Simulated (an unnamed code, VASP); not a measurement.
**Ti: VASP beside the unnamed code**

File INCAR:

```
SYSTEM = Ti
  PREC = Accurate
  ENCUT = 500
  EDIFF = 1E-6
  ISMEAR = -1
  SIGMA = 0.1
  LREAL = .FALSE.
  LASPH = .TRUE.
  NELM = 120
  ALGO = Normal
  ISIF = 2
  LWAVE = .FALSE.
  LCHARG = .TRUE.
  GGA = RE
  LELF = .TRUE.
  LVHAR = .TRUE.
  NBANDS = 19
  GGA_COMPAT = .FALSE.
```

Contents of KPOINTS:

```
regular mesh
0
G
  16 16 8
  0 0 0
```

File POSCAR:

```
Ti
1.0
   -1.9914644427      1.6339189464      1.4579446081
    1.6339189464     -1.9914644427      1.4579446081
    3.6233850642      3.6233850642     -2.1127898393
Ti
2
Direct
    0.9584032311      0.0415967689      0.0000000000
    0.7915967689      0.2084032311      0.5000000000
```

Input for the unnamed code:

```yaml
crystal:
  lattice:
    - [-1.9914644427, 1.6339189464, 1.4579446081]
    - [1.6339189464, -1.9914644427, 1.4579446081]
    - [3.6233850642, 3.6233850642, -2.1127898393]
  atoms:
    - { symbol: Ti, position: [0.9584032311, 0.0415967689, 0.0] }
    - { symbol: Ti, position: [0.7915967689, 0.2084032311, 0.5] }
hamiltonian:
  xc: revpbe
  pseudopotentials:
    kind: paw
    paw:
      Ti: "pseudopotentials/Ti.paw"
basis:
  ecutwfc: 420
  fft_grid_basis: typed
kpoints:
  mp_grid: { grid: [16, 16, 8], shift: [0, 0, 0] }
magnetization:
  spin_polarized: false
scf:
  occupations: { method: fermi_dirac, width: 0.1 }
  lower_state_search: "off"
output:
  stress: true
```

Alike in both runs: task single point; functional revPBE; k mesh 16 × 16 × 8; occupations fermi-dirac, width 0.1 eV; no spin polarisation.

|  | VASP | unnamed code |
| --- | --- | --- |
| version | VASP 6.6.1 | unnamed code |
| potentials or method | VASP PAW PBE potentials, release 64 (Ti_sv) | plane waves (420 eV) with PAW, scalar-relativistic |
| plane-wave cutoff (eV) | 500 | 420 |
| valence electrons in the cell | 24 | 24 |

VASP gave:

```
pressure (GPa) : -0.3
```

Task: Estimate the unnamed code's values.

Result: Pressure (GPa): 0.0.

VASP's potentials were made for PBE, not for revPBE. The functional is the same, so the differences come from potentials, cutoffs and numerics.

Time and hardware:

- unnamed code: 6.5 s of wall time on 2 threads of an Intel Xeon Platinum 8488C (Sapphire Rapids).

Each run was timed once on a shared host, so it is rough. A run may also have computed things that aren't shown. The unnamed code was a development build. These times show the scale of the cost.
